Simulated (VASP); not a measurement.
A run of VASP 6.6.1:

INCAR

```
SYSTEM = Ir
ALGO = Normal
EDIFF = 1E-6
ENCUT = 500
GGA = PS
GGA_COMPAT = .FALSE.
ISIF = 2
ISMEAR = -1
LASPH = .TRUE.
LCHARG = .FALSE.
LREAL = .FALSE.
LWAVE = .FALSE.
NBANDS = 16
NELM = 120
PREC = Accurate
SIGMA = 0.05
```

Contents of KPOINTS:

```
k-points
0
G
  13 13 7
  0 0 0
```

POSCAR

```
Ir
1.0
    2.6942015489      0.0000000000      0.0000000000
   -1.3471007744      2.3332469842      0.0000000000
    0.0000000000      0.0000000000      4.3827705698
Ir
2
Direct
    0.6666666667      0.3333333333      0.7500000000
    0.3333333333      0.6666666667      0.2500000000
```

Potentials or basis: VASP PAW PBE potentials, release 64 (Ir).

Command:

```console
$ cat potpaw_PBE.64/Ir/POTCAR > POTCAR
$ mpirun -np 1 vasp_std > vasp.out
```

Hardware: 1 thread of Intel(R) Xeon(R) Processor (Emerald Rapids), on a shared host.

Problem. Estimate the wall time of this run.

Solution. Wall time 22 s on 1 thread of Intel(R) Xeon(R) Processor (Emerald Rapids) (shared host), peak memory 0.16 GiB. Counts: scf iterations 11, k points 84.
